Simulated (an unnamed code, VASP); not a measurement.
One calculation of N, two programs

File INCAR:

```
ALGO     = Normal         # electronic algorithm
EDIFF    = 1E-6           # SCF threshold, eV
ENCUT    = 1330           # plane-wave cutoff, eV
GGA      = PE             # functional
GGA_COMPAT= F            
ISIF     = 2              # what is computed and relaxed
ISMEAR   = -1             # smearing method
LASPH    = T              # aspherical terms in the spheres
LCHARG   = F              # write CHGCAR
LREAL    = F              # projectors in reciprocal space
LWAVE    = F              # write WAVECAR
NBANDS   = 30             # bands
NELM     = 120            # most SCF steps
PREC     = Accurate       # precision mode
SIGMA    = 0.05           # smearing width, eV
```

File KPOINTS:

```
k-points
0
Gamma
  5 5 5
```

The input POSCAR:

```
N
1.0
    5.5605176600      0.0000000000      0.0000000000
    0.0000000000      5.5605176600      0.0000000000
    0.0000000000      0.0000000000      5.5605176600
N
8
Direct
    0.0573973300      0.4426026700      0.5573973300
    0.4426026700      0.5573973300      0.0573973300
    0.5573973300      0.0573973300      0.4426026700
    0.9426026700      0.9426026700      0.9426026700
    0.9426026700      0.5573973300      0.4426026700
    0.5573973300      0.4426026700      0.9426026700
    0.4426026700      0.9426026700      0.5573973300
    0.0573973300      0.0573973300      0.0573973300
```

File input.yaml:

```yaml
crystal:
  lattice:
    - [5.56051766, 0.0, 0.0]
    - [0.0, 5.56051766, 0.0]
    - [0.0, 0.0, 5.56051766]
  atoms:
    - { symbol: "N", position: [0.05739733, 0.44260267, 0.55739733] }
    - { symbol: "N", position: [0.44260267, 0.55739733, 0.05739733] }
    - { symbol: "N", position: [0.55739733, 0.05739733, 0.44260267] }
    - { symbol: "N", position: [0.94260267, 0.94260267, 0.94260267] }
    - { symbol: "N", position: [0.94260267, 0.55739733, 0.44260267] }
    - { symbol: "N", position: [0.55739733, 0.44260267, 0.94260267] }
    - { symbol: "N", position: [0.44260267, 0.94260267, 0.55739733] }
    - { symbol: "N", position: [0.05739733, 0.05739733, 0.05739733] }
hamiltonian:
  xc: pbe
  pseudopotentials: { kind: paw }
kpoints:
  mp_grid: { grid: [5, 5, 5] }
scf:
  occupations: { method: fermi_dirac, width: 0.05 }
output:
  forces: true
  stress: true
  eigenvalues: true
  write_density: true
  write_potential: true
  elf: true
  volumetric_format: npy
```

Alike in both runs: task single point; functional PBE; k mesh 5 × 5 × 5; occupations fermi-dirac, width 0.05 eV; no spin polarisation.

|  | VASP | unnamed code |
| --- | --- | --- |
| version | VASP 6.6.1 | unnamed code |
| potentials or method | VASP PAW PBE potentials, release 64 (N_h) | unnamed-code PAW |
| plane-wave cutoff (eV) | 1330 | 420 |
| valence electrons in the cell | 40 | 40 |

```tsv
	VASP	unnamed code	unnamed code less VASP
gap on the k mesh at the Fermi level (eV)	7.29	7.28	-0.005
least direct gap on the mesh (eV)	7.32	7.31	-0.005
pressure (GPa)	-0.1	0.0	+0.08
rms of the force components (eV/Å)	0.324	0.347	+0.0238
```

Atom by atom the forces differ by 0.024 eV/Å (rms over components).

Noted on the unnamed code's run: odd divisions of the mesh miss points on the zone boundary, where band edges often lie, so the gap on the mesh can be too wide.

Run times:

|  | VASP | unnamed code |
| --- | --- | --- |
| wall time | not given | 0.59 s |
| run on | 1 core | 4 threads |
| processor | Intel Xeon 6975P-C (Granite Rapids) | Intel Xeon 6975P-C (Granite Rapids) |
| launch command | `mpirun -np 1 vasp_std > vasp.out` | `dft run input.yaml --threads 4 --pin off --max-ram 11264MiB --backend cpu --events-out ev --progress --plain --runs-dir out` |

Each time is that of a single run on a shared host, so it is rough. A run may also have computed things that aren't shown. The unnamed code was a development build. These times show the scale of the cost.
